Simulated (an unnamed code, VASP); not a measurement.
## MgSe: VASP beside the unnamed code

```xyz
4
Lattice="4.1644 0.0000 0.0000 -2.0822 3.6065 0.0000 0.0000 0.0000 6.7246" Properties=species:S:1:pos:R:3 pbc="T T T"
Mg    2.0822    1.2022    3.3509
Mg    0.0000    2.4043    6.7132
Se    2.0822    1.2022    5.8954
Se    0.0000    2.4043    2.5331
```

Change from the starting cell: volume scaled by 0.96, crystal datasets.

Alike in both runs: task electric field gradients; functional PBE; k mesh 7 × 7 × 4; occupations fermi-dirac, width 0.01 eV; no spin polarisation.

|  | VASP | unnamed code |
| --- | --- | --- |
| version | VASP 6.6.1 | unnamed code |
| potentials or method | VASP PAW PBE potentials, release 64 (Mg, Se), cutoff 520 eV | all-electron PAW with datasets made for the crystal, scalar-relativistic |

```tsv
	VASP	unnamed code	unnamed code less VASP
gap on the k mesh at the Fermi level (eV)	2.84	2.84	+0.002
pressure (GPa)	3.3	3.3	+0.04
rms of the force components (eV/Å)	0.009	0.009	+0.0002
size of Vzz on the site where it differs most (V/Å²)	0.6	0.7	+0.07
```

Atom by atom the forces differ by 0.000 eV/Å (rms over components). The unnamed code ran all-electron here, and VASP with PAW potentials.

Time and hardware:

- unnamed code: 8.5 s of wall time on 1 thread of an Intel Xeon Platinum 8488C (Sapphire Rapids), started by `dft run input.yaml --threads 1 --pin off --max-ram 6144MiB --backend cpu --events-out ev --progress --plain --runs-dir out`.

Each run was timed once on a host shared with other jobs, which can slow it. A run may also have computed things that aren't shown. The unnamed code was a development build. These times show the scale of the cost.
